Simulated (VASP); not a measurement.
Input of a VASP 6.6.1 run:

Contents of INCAR:

```
PREC = Accurate
ENCUT = 410
EDIFF = 1E-6
ISMEAR = 0
SIGMA = 0.1
LREAL = False
LASPH = True
NELM = 120
ALGO = Normal
ISIF = 2
LWAVE = False
LCHARG = False
LDIPOL = True
IDIPOL = 3
DIPOL = 0.5 0.5 0.380
GGA = PE
IVDW = 12
NBANDS = 26
GGA_COMPAT = False
NELMDL = -8
```

Contents of KPOINTS:

```
regular mesh
0
Gamma
  9 9 1
```

Contents of POSCAR:

```
SiGe
1.0
    3.9205605378      0.0000000000      0.0000000000
   -1.9602802689      3.3953050228      0.0000000000
    0.0000000000      0.0000000000     18.6764415326
Si Ge
2 2
Direct
    0.3333333333      0.6666666667      0.2724405909
    0.0000000000      1.0000000000      0.5191803543
    0.6666666667      0.3333333333      0.2409452567
    0.3333333333      0.6666666667      0.4876850202
```

Potentials or basis: VASP PAW PBE potentials, release 64 (Si, Ge_d).

The run is started by

```bash
$ cat potpaw_PBE.64/Si/POTCAR potpaw_PBE.64/Ge_d/POTCAR > POTCAR
$ mpirun -np 1 vasp_std > vasp.out
```

Q: Predict the largest force.

A: 0.222 eV/Å.

Q: Predict the band gap on the k mesh.

A: 0.02 eV.

Q: What does it give for the dispersion energy per atom?

A: -0.217 eV.

Forces in eV/Å, atoms in the order of the input:
```
Si   0.000  0.000  0.222
Si   0.000  0.000 -0.039
Ge   0.000  0.000  0.035
Ge   0.000  0.000 -0.217
```

The PBE+D3(BJ) single point behind this (4 atoms in its input) took 82 s of wall time on one MPI rank of Intel Xeon Platinum 8488C (Sapphire Rapids). The host was shared with other jobs, which can slow a run.
